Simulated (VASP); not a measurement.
Crystal: AlGaN2.

```xyz
4
Lattice="1.5677 0.9051 5.1202 -1.5677 0.9051 5.1202 0.0000 -1.8103 5.1202" Properties=species:S:1:pos:R:3 pbc="T T T"
Al    1.5677    0.9051    5.1241
Ga    0.0000    0.0000    7.6771
N     0.0000    0.0000    5.7194
N     0.0000    0.0000   13.4804
```

Base run:

```yaml
Program: VASP 6.6.1
Functional: PBE
Potentials_or_basis: VASP PAW PBE potentials, release 64 (Al, Ga_d, N)
Cutoff: 600 eV
k_mesh: 6 × 6 × 6
Occupations: gaussian, width 0.01 eV
Spin: no spin polarisation
```

Its results: band gap on the k mesh 2.72 eV; pressure 5.2 GPa; largest force 0.094 eV/Å.

Problem. The run is repeated on the same cell with these changes: functional from PBE to r2SCAN; cutoff from 600 eV to 660 eV. What comes out?

Solution. Band gap on the k mesh 3.22 eV; pressure 0.4 GPa; largest force 0.085 eV/Å.

Caveats: the cell stands under pressure (at least some runs); the PAW data sets were made with another functional, which shifts forces and pressure a little (at least some runs).

Wall-clock times with 4 atoms in the input: PBE single point, 3.1 min; r2SCAN single point, 4.9 min. They ran on one MPI rank of Intel Xeon 8481C. Launch command: `mpirun -np 1 vasp_std > vasp.out`. This isn't a like-for-like benchmark. The hosts were shared, so the times are rough.
